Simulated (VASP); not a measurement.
# K: single point with LDA

Crystal: K.

```
K
1.0
     0.00000    3.49936    3.49936
     3.49936    0.00000    3.49936
     3.49936    3.49936    0.00000
K
2
Direct
  0.87500 0.87500 0.87500
  0.12500 0.12500 0.12500
```

This isn't the form of K at room conditions, which is bcc.

```json
{
 "Program": "VASP 6.6.1",
 "Task": "single point",
 "Functional": "LDA",
 "Potentials or basis": "VASP PAW LDA potentials, release 64 (K_sv)",
 "Cutoff": "500 eV",
 "k mesh": "9 × 9 × 9",
 "Occupations": "fermi-dirac, width 0.08 eV",
 "Spin": "no spin polarisation",
 "Dipole correction": "no",
 "Further INCAR settings": "ALGO = Normal; EDIFF = 1e-06; NBANDS = 16"
}
```

| Property | Result |
| --- | --- |
| Pressure | 3.9 GPa |
| Band gap on the k mesh | zero (bands 9 and 10 overlap by 0.12 eV) |

Levels at points of the mesh, in eV from the Fermi level:
```csv
k point,band 7,band 8,band 9,band 10,band 11,band 12
"(0.00, 0.00, 0.00)",-15.99,-15.99,-2.79,2.36,2.36,2.90
```

It took 19 s on 1 thread of Intel Xeon 8481C (shared host), peak memory 0.18 GiB.

Caveat: the cell stands under pressure.
